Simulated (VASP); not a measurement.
Set up this calculation in VASP 6.6.1, as the native input.

```
Task                   : single point
Functional             : PBE
Potentials or basis    : VASP PAW PBE potentials, release 64 (Sn_d)
Cutoff                 : 520 eV
k mesh                 : 6 × 6 × 1
Occupations            : fermi-dirac, width 0.02 eV
Spin                   : no spin polarisation
Dipole correction      : yes
Further INCAR settings : ALGO = Normal; EDIFF = 1e-06; NBANDS = 51
```

The structure of Sn lies in POSCAR:

```
Sn
1.0
    4.7064645914      0.0000000000      0.0000000000
   -2.3532322957      4.0759178981      0.0000000000
    0.0000000000      0.0000000000     24.6463000000
Sn
6
Direct
    0.0000000000      0.0000000000      0.3225440249
    0.3333333333      0.6666666667      0.3608059492
    0.3333333333      0.6666666667      0.4807456794
    0.6666666667      0.3333333333      0.5192543282
    0.6666666667      0.3333333333      0.6391940553
    0.0000000000      0.0000000000      0.6774559612
```

One way to write it, as run:

INCAR

```
  ALGO = Normal
  DIPOL = 0.5 0.5 0.500
  EDIFF = 1E-6
  ENCUT = 520
  GGA = PE
  IDIPOL = 3
  ISIF = 2
  ISMEAR = -1
  LASPH = True
  LCHARG = True
  LDIPOL = True
  LELF = True
  LREAL = False
  LVACPOTAV = True
  LVHAR = True
  LWAVE = False
  NBANDS = 51
  NELM = 100
  PREC = Accurate
  SIGMA = 0.02
```

KPOINTS

```
k-points
0
Gamma
  6 6 1
```

Potentials or basis: VASP PAW PBE potentials, release 64 (Sn_d).

Launch:

```sh
$ cat potpaw_PBE.64/Sn_d/POTCAR > POTCAR
$ mpirun -np 1 vasp_std > vasp.out
```

Results of the run:

```
Band gap on the k mesh : zero (bands 42 and 43 overlap by 0.03 eV)
```

Caveat: spin-orbit coupling is left out, which moves the levels of the heavy elements.

Run time: 3.1 min on 1 thread of AMD EPYC 9R45 96-Core Processor (Zen 5) (shared host), peak memory 0.56 GiB.
